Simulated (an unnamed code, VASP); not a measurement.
# AlNi2: VASP beside the unnamed code

```
Al Ni
1.0
     3.88340    0.00360    0.04189
    -1.93859    3.38846   -0.04717
     0.05170   -0.03737    4.80056
Al Ni
2 4
Direct
  0.29415 0.66329 0.20072
  0.64491 0.33812 0.79981
  0.34460 0.66672 0.66133
  0.68065 0.35083 0.31908
  0.00364 0.01153 0.50678
  0.98870 0.98625 0.01781
```

Change from the starting cell: kmesh displaced: [4, 4, 2] Gamma-centred.

Alike in both runs: task single point; functional r2SCAN; k mesh 4 × 4 × 2; occupations gaussian, width 0.1 eV; no spin polarisation.

|  | VASP | unnamed code |
| --- | --- | --- |
| version | VASP 6.6.1 | unnamed code |
| potentials or method | VASP PAW PBE potentials, release 64 (Al, Ni), cutoff 520 eV | scalar-relativistic, plane waves, PAW |
| valence electrons in the cell | 46 | 78 |

The unnamed code gave:

- gap on the k mesh at the Fermi level (eV): none
- pressure (GPa): 17.5
- traceless stress, the component that is largest in VASP (GPa): 2.59
- rms of the force components (eV/Å): 0.982

**Question.** Which values does VASP return?

**Answer.** gap on the k mesh at the Fermi level (eV): none; pressure (GPa): 17.5; traceless stress, the component that is largest in VASP (GPa): 2.58; rms of the force components (eV/Å): 0.988.

VASP's potentials were made for PBE, not for r2SCAN. Atom by atom the forces differ by 0.006 eV/Å (rms over components). A gap of «none» marks a metal or a gap that the smearing closes. VASP's potentials hold 46 valence electrons a cell and the unnamed code's 78, so a difference there can come from the potentials and not from the codes.

The k mesh is coarse, so the values compare programs but aren't converged.

Cost of the runs:

|  | VASP | unnamed code |
| --- | --- | --- |
| wall time | not given | 17 s |
| run on | 1 core | 1 thread |
| processor | Intel Xeon Platinum 8259CL (Skylake/Cascade Lake) | Intel Xeon Platinum 8259CL (Skylake/Cascade Lake) |
| launch command | `mpirun -np 1 vasp_std > vasp.out` | `dft run input.yaml --threads 1 --pin off --max-ram 2560MiB --backend cpu --events-out ev --progress --plain --runs-dir out` |

Each run was timed once on a shared host, so it is rough. A run may also have computed things that aren't shown. The unnamed code was a development build.
